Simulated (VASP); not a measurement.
# MgCdSe2 (P6_3/mmc) in VASP: single point with r2SCAN+rVV10

Aim: the single point of MgCdSe2 with r2SCAN+rVV10.

Program: VASP 6.6.1. These are calculated values, not measurements. Logs are shortened: lines on timing, memory, paths and dates and some standing lists are left out, and cuts for length are marked.

## 1. The cell of the first run

The structure is hexagonal, space group P6_3/mmc (No. 194). The conventional cell has a = 3.877 Å, b = 3.877 Å, c = 13.544 Å, α = 90.00°, β = 90.00°, γ = 120.00°. Within 3.7 Å of Mg (site symmetry -6m2) lie 6 Se at 2.80 Å. Within 3.7 Å of Cd (site symmetry -3m) lie 6 Se at 2.81 Å. Se (site symmetry 3m) has 3 Mg at 2.80 Å and 3 Cd at 2.81 Å and 1 Se at 3.37 Å within 3.7 Å.

## 2. Single point, r2SCAN+rVV10

The input, POSCAR:

```
MgCdSe2
1.0
    3.8766635389      0.0000000000      0.0000000000
   -1.9383317694      3.3572891066      0.0000000000
    0.0000000000      0.0000000000     13.5436269644
Mg Cd Se
2 2 4
Direct
    0.3333333333      0.6666666667      0.2500000000
    0.6666666667      0.3333333333      0.7500000000
    0.0000000000      0.0000000000      0.5000000000
    0.0000000000      0.0000000000      0.0000000000
    0.3333333333      0.6666666667      0.8745350363
    0.6666666667      0.3333333333      0.1254649637
    0.6666666667      0.3333333333      0.3745350363
    0.3333333333      0.6666666667      0.6254649637
```

The input, INCAR.step1:

```
SYSTEM = MgCdSe2
ALGO = Normal ; EDIFF = 1E-5
ENCUT = 660 ; GGA = PE
GGA_COMPAT = .False. ; ISMEAR = -1
LASPH = .True. ; LCHARG = .False.
LREAL = .False. ; LWAVE = .True.
NBANDS = 36 ; NELM = 120
PREC = Accurate ; SIGMA = 0.03
```

The input, INCAR.step2:

```
SYSTEM = MgCdSe2
ALGO = Normal ; BPARAM = 11.95
CPARAM = 0.0093 ; EDIFF = 1E-6
ENCUT = 660 ; GGA_COMPAT = .False.
ISIF = 2 ; ISMEAR = -1
ISTART = 1 ; IVDW_NL = 2
LASPH = .True. ; LCHARG = .False.
LMIXTAU = .True. ; LREAL = .False.
LUSE_VDW = .True. ; LWAVE = .False.
METAGGA = R2SCAN ; NBANDS = 36
NELM = 120 ; PREC = Accurate
SIGMA = 0.03
```

The input, KPOINTS:

```
k-points
0
Gamma
  12 12 2
  0 0 0
```

Potentials or basis: VASP PAW PBE potentials, release 64 (Mg, Cd, Se).

Run with:

```sh
$ cat potpaw_PBE.64/Mg/POTCAR potpaw_PBE.64/Cd/POTCAR potpaw_PBE.64/Se/POTCAR > POTCAR
$ cp INCAR.step1 INCAR
$ mpirun -np 1 vasp_std > vasp.out
$ cp INCAR.step2 INCAR
$ mpirun -np 1 vasp_std > vasp.out
```

OUTCAR:

```text
SYSTEM = MgCdSe2
   BPARAM = 11.95
   EDIFF = 1E-6
   ENCUT = 660
   ISIF = 2
   ISMEAR = -1
   ISTART = 1
   IVDW_NL = 2
   LASPH = .True.
   LREAL = .False.
   METAGGA = R2SCAN
   NELM = 120
   PREC = Accurate

 ion  position               nearest neighbor table
   1  0.333  0.667  0.250-   6 2.80   7 2.80   6 2.80   7 2.80   6 2.80   7 2.80
   2  0.667  0.333  0.750-   5 2.80   8 2.80   5 2.80   8 2.80   5 2.80   8 2.80
   3  0.000  0.000  0.500-   7 2.81   8 2.81   8 2.81   7 2.81   7 2.81   8 2.81
   4  0.000  0.000  0.000-   5 2.81   6 2.81   5 2.81   6 2.81   6 2.81   5 2.81
   5  0.333  0.667  0.875-   2 2.80   2 2.80   2 2.80   4 2.81   4 2.81   4 2.81
   6  0.667  0.333  0.125-   1 2.80   1 2.80   1 2.80   4 2.81   4 2.81   4 2.81
   7  0.667  0.333  0.375-   1 2.80   1 2.80   1 2.80   3 2.81   3 2.81   3 2.81
   8  0.333  0.667  0.625-   2 2.80   2 2.80   2 2.80   3 2.81   3 2.81   3 2.81

  LATTYP: Found a hexagonal cell.
 ALAT       =     3.8766635389
 C/A-ratio  =     3.4936297227

  Lattice vectors:

 A1 = (   3.8766635389,   0.0000000000,   0.0000000000)
 A2 = (  -1.9383317694,   3.3572891066,   0.0000000000)
 A3 = (   0.0000000000,   0.0000000000,  13.5436269644)

Analysis of symmetry for initial positions (statically):
=====================================================================
 Subroutine PRICEL returns:
 Original cell was already a primitive cell.

 Routine SETGRP: Setting up the symmetry group for a
 hexagonal supercell.

 Subroutine GETGRP returns: Found 24 space group operations
 (whereof 12 operations were pure point group operations)
 out of a pool of 24 trial point group operations.

The static configuration has the point symmetry D_3d.
 The point group associated with its full space group is D_6h.

Analysis of symmetry for dynamics (positions and initial velocities):
=====================================================================
 Subroutine PRICEL returns:
 Original cell was already a primitive cell.

 Routine SETGRP: Setting up the symmetry group for a
 hexagonal supercell.

 Subroutine GETGRP returns: Found 24 space group operations
 (whereof 12 operations were pure point group operations)
 out of a pool of 24 trial point group operations.

The dynamic configuration has the point symmetry D_3d.
 The point group associated with its full space group is D_6h.

 Subroutine INISYM returns: Found 24 space group operations
 (whereof 12 operations are pure point group operations),
 and found     1 'primitive' translations

[... 108 lines left out ...]
   EDIFFG = 0.1E-04   stopping-criterion for IOM
   NSW    =      0    number of steps for IOM
   IBRION =     -1    ionic relax: 0-MD 1-quasi-New 2-CG
   NFREE  =      0    steps in history (QN), initial steepest desc. (CG)
   ISIF   =      2    stress and relaxation
   ISYM   =      2    0-nonsym 1-usesym 2-fastsym
   POTIM  = 0.5000    time-step for ionic-motion
   TEBEG  =    0.0;   TEEND  =   0.0 temperature during run
   PSTRESS=    0.0 pullay stress
   NELECT =      52.0000    total number of electrons
   NUPDOWN=      -1.0000    fix difference up-down
   EMIN   =  10.00;   EMAX   =-10.00  energy-range for DOS
   EFERMI =   0.00;   METHOD = LEGACY
   ISMEAR =    -1;   SIGMA  =   0.03  broadening in eV -4-tet -1-fermi 0-gaus
   EFERMI_NEDOS =   21; number of points for ismear=-14 and -15
   IALGO  =     38    algorithm
   IMIX   =      4    mixing-type and parameters
     AMIX     =   0.40;   BMIX     =  1.00
     AMIX_MAG =   1.60;   BMIX_MAG =  1.00
  volume/ion in A,a.u.               =      22.03       148.69
  Fermi-wavevector in a.u.,A,eV,Ry     =   1.089805  2.059432 16.159289  1.187674
  Thomas-Fermi vector in A             =   2.226016
   LORBIT       =      0    0 simple, 1 ext, 2 COOP (PROOUT), +10 PAW based schemes
   METAGGA = R2SCAN    functional components
   LHFCALC =     F    Hartree Fock is set to
   AEXX    =    0.0000 exact exchange contribution
   IVDW_NL    =     2    kernel type
   BPARAM     =11.9500
   IVDW    =     0    specifies the selected vdW correction
   LEPSILON=     F    determine dielectric tensor
   LRPA    =     F    only Hartree local field effects (RPA)
 non-spin polarized calculation
  energy-cutoff  :      660.00
  volume of cell :      176.27
 maximum number of plane-waves:      6809
   NGX = 17   NGY = 17   NGZ = 57

 number of electron      52.0000001 magnetization

 Free energy of the ion-electron system (eV)
  ---------------------------------------------------
  ext. energy  EPLUGINS =         0.00000000
  ---------------------------------------------------
  free energy    TOTEN  =      -111.48701630 eV

  energy without entropy =     -111.48701598  energy(sigma->0) =     -111.48701614

 E-fermi :   3.1774     XC(G=0): -10.2215

 val. band max:        2.8441433422   @ k =   0.0000   0.0000   0.0000
 cond. band min:       3.5011682598   @ k =   0.5000   0.0000   0.0000
 fundamental gap:      0.6570249176
 Fermi energy:         3.1774441648

 k-point     1 :       0.0000    0.0000    0.0000
  band No.  band energies     occupation
      1     -10.8947      2.00000
      2     -10.4602      2.00000
      3     -10.4214      2.00000
      4      -9.8578      2.00000
      5      -5.6610      2.00000
      6      -5.6610      2.00000
[... 925 lines left out ...]
     35       9.6461      0.00000
     36       9.6461      0.00000

 [... further k-points ...]
[... 5 lines left out ...]
  --------------------------------------------------------------------------------------
  -------------------------------------------------------------------------------------
  Total        0.2146121      0.2146121      0.2854550      0.0000000     -0.0000000     -0.0000000
  in kB        1.9506660      1.9506660      2.5945757      0.0000000     -0.0000000     -0.0000000
  external PRESSURE =       2.1653025 kB  Pullay stress =       0.0000000 kB

 VOLUME and BASIS-vectors are now :
 -----------------------------------------------------------------------------
  energy-cutoff  :      660.00
  volume of cell :      176.27
      direct lattice vectors                 reciprocal lattice vectors
     3.876663539  0.000000000  0.000000000     0.257953776  0.148929682  0.000000000
    -1.938331769  3.357289107  0.000000000     0.000000000  0.297859365  0.000000000
     0.000000000  0.000000000 13.543626964     0.000000000  0.000000000  0.073835465

 POSITION                                       TOTAL-FORCE (eV/Angst)
 -----------------------------------------------------------------------------------
     -0.00000      2.23819      3.38591         0.000000     -0.000000      0.000000
      1.93833      1.11910     10.15772        -0.000000      0.000000      0.000000
      0.00000      0.00000      6.77181         0.000000     -0.000000      0.000000
      0.00000      0.00000      0.00000         0.000000     -0.000000      0.000000
     -0.00000      2.23819     11.84438         0.000000     -0.000000     -0.063525
      1.93833      1.11910      1.69925        -0.000000      0.000000      0.063525
      1.93833      1.11910      5.07256        -0.000000      0.000000     -0.063525
     -0.00000      2.23819      8.47106         0.000000     -0.000000      0.063525
 -----------------------------------------------------------------------------------
    total drift:                                0.000000     -0.000000      0.000000

  FREE ENERGIE OF THE ION-ELECTRON SYSTEM (eV)
  ---------------------------------------------------
  free  energy   TOTEN  =      -111.4870163038 eV

  energy  without entropy=     -111.4870159835  energy(sigma->0) =     -111.48701614
```

OSZICAR.step1:

```text
N       E                     dE             d eps       ncg     rms          rms(c)
DAV:   1     0.359694548990E+03    0.35969E+03   -0.26564E+04  2736   0.154E+03
DAV:   2     0.199953882285E+01   -0.35770E+03   -0.34118E+03  3024   0.312E+02
DAV:   3    -0.257030841943E+02   -0.27703E+02   -0.27379E+02  3304   0.828E+01
DAV:   4    -0.260646703506E+02   -0.36159E+00   -0.36089E+00  3152   0.889E+00
DAV:   5    -0.260672861273E+02   -0.26158E-02   -0.26152E-02  3248   0.773E-01    0.969E+00
DAV:   6    -0.244552917824E+02    0.16120E+01   -0.28388E+00  3148   0.129E+01    0.824E+00
DAV:   7    -0.243181122953E+02    0.13718E+00   -0.12560E+00  3084   0.463E+00    0.372E+00
DAV:   8    -0.243144947139E+02    0.36176E-02   -0.74519E-02  3012   0.235E+00    0.572E-01
DAV:   9    -0.243141472511E+02    0.34746E-03   -0.10202E-02  3176   0.966E-01    0.145E-01
DAV:  10    -0.243141306215E+02    0.16630E-04   -0.13280E-03  2964   0.276E-01    0.854E-02
DAV:  11    -0.243143089498E+02   -0.17833E-03   -0.60560E-04  2900   0.144E-01    0.619E-02
DAV:  12    -0.243142668464E+02    0.42103E-04   -0.12167E-04  3028   0.888E-02    0.199E-02
DAV:  13    -0.243142675579E+02   -0.71150E-06   -0.11935E-05  2072   0.158E-02
   1 F= -.24314268E+02 E0= -.24314097E+02  d E =-.341546E-03
```

Wall time 25 min (1 thread of Intel Xeon 8259CL, shared host); peak memory 1 GiB.

Results:

```
Free energy            : -111.4870 eV
Pressure               : 0.2 GPa
Largest force          : 0.064 eV/Å
Band gap on the k mesh : 0.66 eV (least direct gap 0.92 eV)
```

Forces on the atoms (eV/Å):
```
Mg   0.000  0.000  0.000
Mg   0.000  0.000  0.000
Cd   0.000  0.000  0.000
Cd   0.000  0.000  0.000
Se   0.000  0.000 -0.064
Se   0.000  0.000  0.064
Se   0.000  0.000 -0.064
Se   0.000  0.000  0.064
```

Levels at points of the mesh, in eV from the valence-band top:
| k point | band 23 | band 24 | band 25 | band 26 | band 27 | band 28 | band 29 | band 30 |
| --- | --- | --- | --- | --- | --- | --- | --- | --- |
| (0.00, 0.00, 0.00) | -0.34 | -0.34 | 0.00 | 0.00 | 1.37 | 3.31 | 3.71 | 4.52 |
| (0.50, 0.00, 0.00) | -1.61 | -1.20 | -0.53 | -0.26 | 0.66 | 2.52 | 2.83 | 3.37 |
| (0.00, 0.00, 0.50) | -0.12 | -0.12 | -0.12 | -0.12 | 2.42 | 2.42 | 4.09 | 4.09 |
| (0.50, 0.00, 0.50) | -1.04 | -1.04 | -0.80 | -0.80 | 1.44 | 1.44 | 3.59 | 3.59 |

Caveat: semilocal functionals underestimate gaps, and a narrow one can read as zero; the PAW data sets were made with another functional, which shifts forces and pressure a little.
